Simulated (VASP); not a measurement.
Runs of VASP 6.6.1 on Be4ZnSe. The structure is that of space group F-43m (No. 216), or close to it. The cells are those of the table. 

| cell | gap on the mesh (eV) | pressure (GPa) | largest force (eV/Å) |
| --- | --- | --- | --- |
| a = 4.599 Å, angles 60.0°, 6 atoms | none | 0.2 | 0.12 |
| a = 4.590 Å, angles 60.0°, 6 atoms | none | (b) | 0.03 |
| a = 4.600 Å, angles 60.0°, 6 atoms | none | 0.2 | 0.08 |
| a = 4.604 Å, angles 60.0°, 6 atoms | none | 0.0 | (a) |

Alike in all rows: task single point; level PBE; potentials or basis VASP PAW PBE potentials, release 64 (Be, Zn, Se); no spin polarisation; k mesh 4 × 4 × 4; cutoff (eV) 600; smearing gaussian 0.2 eV.

Question: Estimate the missing entries.

Answer: (a) 0.01; (b) 0.9.

Caveats: all runs use coarse meshes.

A k mesh can miss the band edges, and the runs leave out spin-orbit coupling on Se.

A gap of «none» marks levels without a gap at the run's occupations.

Run times: 4 timed runs behind this (PBE single point; inputs of 6 atoms) needed 9.9 to 11 s of wall time each, on one MPI rank of Intel Xeon 6975P-C (Granite Rapids). Launch command: `mpirun -np 1 vasp_std > vasp.out`. The hosts were shared, so the times are rough.
